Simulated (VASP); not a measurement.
Wanted: the native input for a VASP 6.6.1 run.

```yaml
Task: single point
Functional: PBE
Potentials_or_basis: VASP PAW PBE potentials, release 64 (V_sv, N)
Cutoff: 600 eV
k_mesh: 3 × 3 × 5
Occupations: fermi-dirac, width 0.05 eV
Spin: collinear spin, antiferromagnetic start
Starting_moments: "[2.0, -2.0, 0.0, 0.0, 0.0, 0.0] μB"
Dipole_correction: no
Further_INCAR_settings: ALGO = Normal; EDIFF = 1e-06; NBANDS = 36
```

The structure of VN2 lies in POSCAR:

```
VN2
1.0
    5.2528954366      0.0000000000      0.0000000000
    0.0000000000      5.2528954366      0.0000000000
    0.0000000000      0.0000000000      3.4669109882
V N
2 4
Direct
    0.0000000000      0.0000000000      0.0000000000
    0.5000000000      0.5000000000      0.5000000000
    0.3050000000      0.3050000000      0.0000000000
    0.6950000000      0.6950000000      0.0000000000
    0.8050000000      0.1950000000      0.5000000000
    0.1950000000      0.8050000000      0.5000000000
```

These files were run (other wordings do the same):

INCAR

```
SYSTEM = VN2
PREC = Accurate ; ENCUT = 600
EDIFF = 1E-6 ; ISMEAR = -1
SIGMA = 0.05 ; LREAL = .FALSE.
LASPH = .TRUE. ; NELM = 200
ALGO = Normal ; ISIF = 2
LWAVE = .FALSE. ; LCHARG = .TRUE.
ISPIN = 2 ; MAGMOM = 2 -2 0 0 0 0
LORBIT = 11 ; LMAXMIX = 4
GGA = PE ; LELF = .TRUE.
LVHAR = .TRUE. ; NBANDS = 36
GGA_COMPAT = .FALSE.
```

KPOINTS

```
regular mesh
0
G
  3 3 5
  0 0 0
```

Potentials or basis: VASP PAW PBE potentials, release 64 (V_sv, N).

The run is started by

```bash
$ cat potpaw_PBE.64/V_sv/POTCAR potpaw_PBE.64/N/POTCAR > POTCAR
$ mpirun -np 1 vasp_std > vasp.out
```

Results of the run:

```json
{
 "Pressure": "-40.2 GPa",
 "Largest force": "0.447 eV/Å",
 "Band gap on the k mesh": "zero (filled and empty bands overlap)",
 "Net moment": "0.00 μB per cell",
 "Valence electrons inside the program's atomic spheres": "V 10.98; N 3.41"
}
```

Caveat: the k points lie up to 0.40 Å⁻¹ apart, too coarse for converged energies and pressures of a metal; the moments typed at the start vanished in this run.

Run time: 85 s on 1 thread of Intel(R) Xeon(R) Processor (Emerald Rapids), on a shared host, peak memory 0.26 GiB.
